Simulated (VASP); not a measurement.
# Sc4As3 (F-43m) in VASP: single point with PBE

Aim: the single point of Sc4As3 with PBE.

Program: VASP 6.6.1. These are calculated values, not measurements. Logs are shortened: lines on timing, memory, paths and dates and some standing lists are left out, and cuts for length are marked.

## Step 1: The cell of the first run

The structure is cubic, space group F-43m (No. 216). The conventional cell has a = 9.599 Å, b = 9.599 Å, c = 9.599 Å, α = 90.00°, β = 90.00°, γ = 90.00°. Within 3.1 Å of Sc (site symmetry 3m) lie 1 As at 2.37 Å and 3 Sc at 2.92 Å. As (site symmetry -43m) has 12 Sc at 4.04 Å and 8 As at 4.16 Å within 5.3 Å. Within 5.2 Å of As (site symmetry -43m) lie 12 Sc at 3.94 Å and 10 As at 4.16 to 4.80 Å. Within 3.1 Å of As (site symmetry -43m) lie 4 Sc at 2.37 Å.

The cell was generated, and may not be a known phase.

## Step 2: Single point, PBE

File INCAR:

```
SYSTEM = Sc4As3
PREC = Accurate
ENCUT = 500
EDIFF = 1E-6
ISMEAR = 0
SIGMA = 0.2
LREAL = .False.
LASPH = .True.
NELM = 120
ALGO = Normal
ISIF = 2
LWAVE = .False.
LCHARG = .True.
GGA = PE
LELF = .True.
LVHAR = .True.
NBANDS = 38
GGA_COMPAT = .False.
```

File KPOINTS:

```
regular mesh
0
Gamma
  4 4 4
  0 0 0
```

File POSCAR:

```
Sc4As3
1.0
    0.0000000000      4.7993689661      4.7993689661
    4.7993689661      0.0000000000      4.7993689661
    4.7993689661      4.7993689661      0.0000000000
Sc As
4 3
Direct
    0.6422824889      0.6422824889      0.6422824889
    0.6422824889      0.6422824889      0.0731525333
    0.6422824889      0.0731525333      0.6422824889
    0.0731525333      0.6422824889      0.6422824889
    0.2500000000      0.2500000000      0.2500000000
    0.0000000000      0.0000000000      0.0000000000
    0.5000000000      0.5000000000      0.5000000000
```

Potentials or basis: VASP PAW PBE potentials, release 64 (Sc_sv, As).

On the command line:

```
$ cat potpaw_PBE.64/Sc_sv/POTCAR potpaw_PBE.64/As/POTCAR > POTCAR
$ mpirun -np 1 vasp_std > vasp.out
```

OUTCAR:

```text
SYSTEM = Sc4As3
   PREC = Accurate
   ENCUT = 500
   EDIFF = 1E-6
   ISMEAR = 0
   LREAL = .False.
   LASPH = .True.
   NELM = 120
   ISIF = 2
   GGA = PE

 ion  position               nearest neighbor table
   1  0.642  0.642  0.642-   7 2.37   3 2.92   4 2.92   2 2.92
   2  0.642  0.642  0.073-   7 2.37   3 2.92   4 2.92   1 2.92
   3  0.642  0.073  0.642-   7 2.37   2 2.92   4 2.92   1 2.92
   4  0.073  0.642  0.642-   7 2.37   2 2.92   3 2.92   1 2.92
   5  0.250  0.250  0.250-
   6  0.000  0.000  0.000-
   7  0.500  0.500  0.500-   1 2.37   2 2.37   3 2.37   4 2.37

  LATTYP: Found a face centered cubic cell.
 ALAT       =     9.5987379322

  Lattice vectors:

 A1 = (   0.0000000000,   4.7993689661,   4.7993689661)
 A2 = (   4.7993689661,   0.0000000000,   4.7993689661)
 A3 = (   4.7993689661,   4.7993689661,   0.0000000000)

Analysis of symmetry for initial positions (statically):
=====================================================================
 Subroutine PRICEL returns:
 Original cell was already a primitive cell.

 Routine SETGRP: Setting up the symmetry group for a
 face centered cubic supercell.

 Subroutine GETGRP returns: Found 24 space group operations
 (whereof 24 operations were pure point group operations)
 out of a pool of 48 trial point group operations.

The static configuration has the point symmetry T_d .

Analysis of symmetry for dynamics (positions and initial velocities):
=====================================================================
 Subroutine PRICEL returns:
 Original cell was already a primitive cell.

 Routine SETGRP: Setting up the symmetry group for a
 face centered cubic supercell.

 Subroutine GETGRP returns: Found 24 space group operations
 (whereof 24 operations were pure point group operations)
 out of a pool of 48 trial point group operations.

The dynamic configuration has the point symmetry T_d .

 Subroutine INISYM returns: Found 24 space group operations
 (whereof 24 operations are pure point group operations),
 and found     1 'primitive' translations

----------------------------------------------------------------------------------------

                                     Primitive cell

  volume of cell :     221.0968

  direct lattice vectors                    reciprocal lattice vectors
     0.000000000  4.799368966  4.799368966    -0.104180363  0.104180363  0.104180363
     4.799368966  0.000000000  4.799368966     0.104180363 -0.104180363  0.104180363
     4.799368966  4.799368966  0.000000000     0.104180363  0.104180363 -0.104180363

  length of vectors
     6.787332683  6.787332683  6.787332683     0.180445681  0.180445681  0.180445681

  position of ions in fractional coordinates (direct lattice)
     0.642282489  0.642282489  0.642282489
     0.642282489  0.642282489  0.073152533
     0.642282489  0.073152533  0.642282489
     0.073152533  0.642282489  0.642282489
     0.250000000  0.250000000  0.250000000
     0.000000000  0.000000000  0.000000000
     0.500000000  0.500000000  0.500000000

  ion indices of the primitive-cell ions
   primitive index   ion index
                 1           1
                 2           2
                 3           3
                 4           4
                 5           5
                 6           6
                 7           7

----------------------------------------------------------------------------------------

 KPOINTS: regular mesh

Automatic generation of k-mesh.
 Grid dimensions read from file:
 generate k-points for:    4    4    4

 Generating k-lattice:

  Cartesian coordinates                     Fractional coordinates (reciprocal lattice)
    -0.026045091  0.026045091  0.026045091     0.250000000  0.000000000  0.000000000
     0.026045091 -0.026045091  0.026045091     0.000000000  0.250000000  0.000000000
     0.026045091  0.026045091 -0.026045091     0.000000000  0.000000000  0.250000000

  Length of vectors
     0.045111420  0.045111420  0.045111420

  Shift w.r.t. Gamma in fractional coordinates (k-lattice)
     0.000000000  0.000000000  0.000000000

 Subroutine IBZKPT returns following result:
 ===========================================

 Found      8 irreducible k-points:

 Following reciprocal coordinates:
            Coordinates               Weight
  0.000000  0.000000  0.000000      1.000000
  0.250000  0.000000  0.000000      8.000000
  0.500000  0.000000  0.000000      4.000000
  0.250000  0.250000  0.000000      6.000000
  0.500000  0.250000  0.000000     24.000000
 -0.250000  0.250000  0.000000     12.000000
  0.500000  0.500000  0.000000      3.000000
 -0.250000  0.500000  0.250000      6.000000
   k-points           NKPTS =      8   k-points in BZ     NKDIM =      8   number of bands    NBANDS=     38
   number of dos      NEDOS =    301   number of ions     NIONS =      7
   total plane-waves  NPLWV = 125000
   dimension x,y,z NGX =    50 NGY =   50 NGZ =   50
   dimension x,y,z NGXF=   100 NGYF=  100 NGZF=  100
   ions per type =               4   3
   NGX,Y,Z   is equivalent  to a cutoff of  12.25, 12.25, 12.25 a.u.
   NGXF,Y,Z  is equivalent  to a cutoff of  24.49, 24.49, 24.49 a.u.
 SYSTEM =  Sc4As3
   PREC   = accura    normal or accurate (medium, high low for compatibility)
   ISTART =      0    job   : 0-new  1-cont  2-samecut
   ICHARG =      2    charge: 1-file 2-atom 10-const
   ISPIN  =      1    spin polarized calculation?
   LNONCOLLINEAR =      F non collinear calculations
   LSORBIT =      F    spin-orbit coupling
   LASPH  =      T    aspherical Exc in radial PAW
   ENCUT  =  500.0 eV  36.75 Ry    6.06 a.u.  12.37 12.37 12.37*2*pi/ulx,y,z
   NELM   =    120;   NELMIN=  2; NELMDL= -5     # of ELM steps
   EDIFF  = 0.1E-05   stopping-criterion for ELM
   LREAL  =      F    real-space projection
   EDIFFG = 0.1E-04   stopping-criterion for IOM
   NSW    =      0    number of steps for IOM
   IBRION =     -1    ionic relax: 0-MD 1-quasi-New 2-CG
   NFREE  =      0    steps in history (QN), initial steepest desc. (CG)
   ISIF   =      2    stress and relaxation
   ISYM   =      2    0-nonsym 1-usesym 2-fastsym
   POTIM  = 0.5000    time-step for ionic-motion
   TEBEG  =    0.0;   TEEND  =   0.0 temperature during run
   PSTRESS=    0.0 pullay stress
   NELECT =      59.0000    total number of electrons
   NUPDOWN=      -1.0000    fix difference up-down
   EMIN   =  10.00;   EMAX   =-10.00  energy-range for DOS
   EFERMI =   0.00;   METHOD = LEGACY
   ISMEAR =     0;   SIGMA  =   0.20  broadening in eV -4-tet -1-fermi 0-gaus
   EFERMI_NEDOS =   21; number of points for ismear=-14 and -15
   IALGO  =     38    algorithm
   IMIX   =      4    mixing-type and parameters
     AMIX     =   0.40;   BMIX     =  1.00
     AMIX_MAG =   1.60;   BMIX_MAG =  1.00
  volume/ion in A,a.u.               =      31.59       213.15
  Fermi-wavevector in a.u.,A,eV,Ry     =   1.053978  1.991729 15.114286  1.110869
  Thomas-Fermi vector in A             =   2.189120
   LORBIT       =      0    0 simple, 1 ext, 2 COOP (PROOUT), +10 PAW based schemes
   GGA     = PE    functional components
   LHFCALC =     F    Hartree Fock is set to
   AEXX    =    0.0000 exact exchange contribution
   IVDW    =     0    specifies the selected vdW correction
   LEPSILON=     F    determine dielectric tensor
   LRPA    =     F    only Hartree local field effects (RPA)
 non-spin polarized calculation
 Gauss-broadening in eV      SIGMA  =   0.20
  energy-cutoff  :      500.00
  volume of cell :      221.10
 maximum number of plane-waves:      5658
 NGX is ok and might be reduce to    50

 number of electron      59.0000000 magnetization

 Free energy of the ion-electron system (eV)
  ---------------------------------------------------
  ext. energy  EPLUGINS =         0.00000000
  ---------------------------------------------------
  free energy    TOTEN  =       -34.18688491 eV

  energy without entropy =      -34.02214930  energy(sigma->0) =      -34.10451710

 E-fermi :   2.0427     XC(G=0):  -8.5202

 val. band max:        1.9846402143   @ k =   0.2500   0.2500   0.0000
 cond. band min:       2.0633107724   @ k =   0.5000   0.2500   0.0000
 fundamental gap:      0.0786705581
 Fermi energy:         2.0426723669

 k-point     1 :       0.0000    0.0000    0.0000
  band No.  band energies     occupation
      1     -48.0087      2.00000
      2     -47.9352      2.00000
      3     -47.9352      2.00000
      4     -47.9352      2.00000
      5     -26.8527      2.00000
      6     -26.7725      2.00000
[... 30 lines left out ...]
     37       3.7255      0.00000
     38       3.8156      0.00000

 k-point     2 :       0.2500    0.0000    0.0000
  band No.  band energies     occupation
      1     -48.0073      2.00000
      2     -47.9365      2.00000
      3     -47.9352      2.00000
      4     -47.9352      2.00000
      5     -26.8316      2.00000
      6     -26.7685      2.00000
[... 30 lines left out ...]
     37       3.1600      0.00000
     38       3.5015      0.00000

 k-point     3 :       0.5000    0.0000    0.0000
  band No.  band energies     occupation
      1     -48.0059      2.00000
      2     -47.9380      2.00000
      3     -47.9352      2.00000
      4     -47.9352      2.00000
      5     -26.8120      2.00000
      6     -26.7641      2.00000
[... 30 lines left out ...]
     37       3.0911      0.00000
     38       3.2778      0.00000

 k-point     4 :       0.2500    0.2500    0.0000
  band No.  band energies     occupation
      1     -48.0069      2.00000
      2     -47.9370      2.00000
      3     -47.9352      2.00000
      4     -47.9352      2.00000
      5     -26.8230      2.00000
      6     -26.7722      2.00000
[... 30 lines left out ...]
     37       3.6075      0.00000
     38       3.6282      0.00000

 k-point     5 :       0.5000    0.2500    0.0000
  band No.  band energies     occupation
      1     -48.0054      2.00000
      2     -47.9385      2.00000
      3     -47.9352      2.00000
      4     -47.9352      2.00000
      5     -26.7993      2.00000
      6     -26.7676      2.00000
[... 30 lines left out ...]
     37       3.3074      0.00000
     38       3.6337      0.00000

 k-point     6 :      -0.2500    0.2500    0.0000
  band No.  band energies     occupation
      1     -48.0059      2.00000
      2     -47.9380      2.00000
      3     -47.9352      2.00000
      4     -47.9352      2.00000
      5     -26.8081      2.00000
      6     -26.7660      2.00000
[... 30 lines left out ...]
     37       3.2280      0.00000
     38       3.5947      0.00000

 k-point     7 :       0.5000    0.5000    0.0000
  band No.  band energies     occupation
      1     -48.0050      2.00000
      2     -47.9390      2.00000
      3     -47.9352      2.00000
      4     -47.9352      2.00000
      5     -26.7886      2.00000
      6     -26.7730      2.00000
[... 30 lines left out ...]
     37       3.4669      0.00000
     38       3.5258      0.00000

 k-point     8 :      -0.2500    0.5000    0.2500
  band No.  band energies     occupation
      1     -48.0049      2.00000
      2     -47.9390      2.00000
      3     -47.9352      2.00000
      4     -47.9352      2.00000
      5     -26.7871      2.00000
      6     -26.7666      2.00000
[... 30 lines left out ...]
     37       3.3993      0.00000
     38       3.4966      0.00000

------------------------ aborting loop because EDIFF is reached ----------------------------------------

  FORCE on cell =-STRESS in cart. coord.  units (eV):
  Direction    XX          YY          ZZ          XY          YZ          ZX
  --------------------------------------------------------------------------------------
  -------------------------------------------------------------------------------------
  Total        0.6089915      0.6089915      0.6089915     -0.0000000     -0.0000000      0.0000000
  in kB        4.4130555      4.4130555      4.4130555     -0.0000000     -0.0000000      0.0000000
  external PRESSURE =       4.4130555 kB  Pullay stress =       0.0000000 kB

 VOLUME and BASIS-vectors are now :
 -----------------------------------------------------------------------------
  energy-cutoff  :      500.00
  volume of cell :      221.10
      direct lattice vectors                 reciprocal lattice vectors
     0.000000000  4.799368966  4.799368966    -0.104180363  0.104180363  0.104180363
     4.799368966  0.000000000  4.799368966     0.104180363 -0.104180363  0.104180363
     4.799368966  4.799368966  0.000000000     0.104180363  0.104180363 -0.104180363

 POSITION                                       TOTAL-FORCE (eV/Angst)
 -----------------------------------------------------------------------------------
      6.16510      6.16510      6.16510         0.049509      0.049509      0.049509
      3.43364      3.43364      6.16510        -0.049509     -0.049509      0.049509
      3.43364      6.16510      3.43364        -0.049509      0.049509     -0.049509
      6.16510      3.43364      3.43364         0.049509     -0.049509     -0.049509
      2.39968      2.39968      2.39968         0.000000      0.000000      0.000000
      0.00000      0.00000      0.00000         0.000000      0.000000      0.000000
      4.79937      4.79937      4.79937         0.000000      0.000000      0.000000
 -----------------------------------------------------------------------------------
    total drift:                               -0.000001     -0.000001     -0.000001

  FREE ENERGIE OF THE ION-ELECTRON SYSTEM (eV)
  ---------------------------------------------------
  free  energy   TOTEN  =       -34.1868849115 eV

  energy  without entropy=      -34.0221492962  energy(sigma->0) =      -34.10451710
```

It took 2.3 min on 1 thread of Intel Xeon 8481C, shared host; peak memory 0.35 GiB.

What came out:

```yaml
Free_energy: -34.1869 eV
Pressure: 0.4 GPa
Largest_force: 0.086 eV/Å
Band_gap_on_the_k_mesh: zero (an odd number of electrons rules out a gap without spin polarisation)
```

Forces on the atoms (eV/Å):
```
Sc   0.050  0.050  0.050
Sc  -0.050 -0.050  0.050
Sc  -0.050  0.050 -0.050
Sc   0.050 -0.050 -0.050
As   0.000  0.000  0.000
As   0.000  0.000  0.000
As   0.000  0.000  0.000
```

Levels at points of the mesh, in eV from the Fermi level:
| k point | band 26 | band 27 | band 28 | band 29 | band 30 | band 31 | band 32 | band 33 |
| --- | --- | --- | --- | --- | --- | --- | --- | --- |
| (0.00, 0.00, 0.00) | -1.43 | -0.79 | -0.79 | -0.79 | -0.19 | 0.19 | 0.19 | 0.93 |
| (0.50, 0.00, 0.00) | -0.91 | -0.47 | -0.47 | -0.47 | 0.07 | 0.07 | 0.48 | 0.81 |
| (0.50, 0.50, 0.00) | -1.24 | -0.67 | -0.36 | -0.36 | -0.16 | 0.45 | 0.45 | 0.57 |

Caveat: an odd number of electrons without spin polarisation forces a metal; a magnetic or distorted state may lie lower.

The gap in the log of VASP goes by the Fermi energy; the results here count the filled bands.